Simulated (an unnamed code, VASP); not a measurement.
# One calculation of ScSbSe3, two programs

INCAR

```
SYSTEM = ScSbSe3
PREC = Accurate ; ENCUT = 600
EDIFF = 1E-7 ; ISMEAR = 0
SIGMA = 0.1 ; LREAL = .False.
LASPH = .True. ; NELM = 100
ALGO = Normal ; ISIF = 3
LWAVE = .False. ; LCHARG = .False.
GGA = PE ; IBRION = 2
NSW = 100 ; EDIFFG = -0.01
```

File KPOINTS:

```
regular mesh
0
Gamma
  12 12 8
  0 0 0
```

File POSCAR:

```
ScSbSe3
1.0
    5.1690036858      0.0000000000      0.0000000000
   -2.5845018429      4.4764885042      0.0000000000
    0.0000000000      0.0000000000      5.3595188902
Sc Sb Se
1 1 3
Direct
    0.0000000000      0.0000000000      0.5000000000
    0.3333333333      0.6666666667      0.5000000000
    0.6666666667      0.3333333333      0.2619122531
    0.6666666667      0.3333333333      0.7380877469
    0.0000000000      0.0000000000      0.0000000000
```

Input for the unnamed code:

```yaml
crystal:
  lattice:
    - [5.1690036858, 0.0, 0.0]
    - [-2.5845018429, 4.4764885042, 0.0]
    - [0.0, 0.0, 5.3595188902]
  atoms:
    - { symbol: Sc, position: [0.0, 0.0, 0.5] }
    - { symbol: Sb, position: [0.3333333333, 0.6666666667, 0.5] }
    - { symbol: Se, position: [0.6666666667, 0.3333333333, 0.2619122531] }
    - { symbol: Se, position: [0.6666666667, 0.3333333333, 0.7380877469] }
    - { symbol: Se, position: [0.0, 0.0, 0.0] }
basis:
  ecutwfc: 420
kpoints:
  mp_grid: { grid: [12, 12, 8] }
hamiltonian:
  xc: pbe
scf:
  occupations: { method: gaussian, width: 0.1 }
output:
  forces: true
  stress: true
  eigenvalues: true
  write_density: true
  write_potential: true
  elf: true
  volumetric_format: npy
relax:
  adjacent_minimum: "off"
  f_tol: 0.01
  max_steps: 80
  cell: { stress_tol: 0.05 }
```

Alike in both runs: task relaxation of cell and atoms; functional PBE; k mesh 12 × 12 × 8; occupations gaussian, width 0.1 eV; no spin polarisation.

|  | VASP | unnamed code |
| --- | --- | --- |
| version | VASP 6.6.1 | unnamed code |
| potentials or method | VASP PAW PBE potentials, release 64 (Sc_sv, Sb, Se) | scalar-relativistic, plane waves, PAW |
| plane-wave cutoff (eV) | 600 | 420 |
| valence electrons in the cell | 34 | 74 |

The unnamed code gave:

```
gap on the k mesh at the Fermi level, each at its own relaxed structure (eV)  : none
relaxed volume (Å³/atom)                                                      : 25.16
relaxed length of the cell vector where the two differ most in proportion (Å) : 5.341
```

Question: Estimate VASP's values.

Answer: gap on the k mesh at the Fermi level, each at its own relaxed structure (eV): none; relaxed volume (Å³/atom): 25.17; relaxed length of the cell vector where the two differ most in proportion (Å): 5.347.

A gap of «none» marks a metal or a gap that the smearing closes. VASP's potentials hold 34 valence electrons a cell and the unnamed code's 74, so a difference there can come from the potentials and not from the codes.

Neither program's run includes spin-orbit coupling.

How long it took:

|  | unnamed code | VASP |
| --- | --- | --- |
| wall time | 8.6 min | not given |
| run on | 1 thread | 1 core |
| processor | Arm Neoverse V1 | Intel Xeon 6975P-C (Granite Rapids) |
| launch command | `dft run input.yaml --threads 1 --pin off --max-ram 2560MiB --backend cpu --events-out ev --progress --plain --runs-dir out` | `mpirun -np 1 vasp_std > vasp.out` |

Each time is that of a single run on a host shared with other jobs, which can slow it. The unnamed code's time covers its whole relaxation, of 8 steps. The unnamed code was a development build. These times show the scale of the cost.
